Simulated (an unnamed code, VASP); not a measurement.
CaO in VASP and in the unnamed code

```
Ca O
1.0
     0.00000    2.39742    2.39742
     2.39742    0.00000    2.39742
     2.39742    2.39742    0.00000
Ca O
1 1
Direct
  0.50417 0.49583 0.50417
  0.00000 0.00000 0.00000
```

Alike in both runs: task single point; functional r2SCAN; k mesh 8 × 8 × 8; occupations gaussian, width 0.05 eV; no spin polarisation.

|  | VASP | unnamed code |
| --- | --- | --- |
| version | VASP 6.6.1 | unnamed code |
| potentials or method | VASP PAW PBE potentials, release 64 (Ca_sv, O_h) | scalar-relativistic, plane waves, PAW |
| plane-wave cutoff (eV) | 1480 | 500 |
| valence electrons in the cell | 16 | 16 |

VASP gave:

```
gap on the k mesh at the Fermi level (eV) : 4.19
least direct gap on the mesh (eV)         : 4.56
pressure (GPa)                            : 1.0
rms of the force components (eV/Å)        : 0.043
```

**Question.** Estimate the unnamed code's values.

**Answer.** gap on the k mesh at the Fermi level (eV): 4.20; least direct gap on the mesh (eV): 4.57; pressure (GPa): 0.0; rms of the force components (eV/Å): 0.039.

VASP's potentials were made for PBE, not for r2SCAN. Atom by atom the forces differ by 0.004 eV/Å (rms over components). The functional is the same, so the differences come from potentials, cutoffs and numerics.

Cost of the runs:

- unnamed code: 4.6 s of wall time on 2 threads of an Arm Neoverse V1, started by `dft run input.yaml --threads 2 --pin off --max-ram 2662MiB --backend cpu --events-out ev --progress --plain --runs-dir out`.

Each run was timed once on a shared host, so it is rough. A run may also have computed things that aren't shown. The unnamed code was a development build.
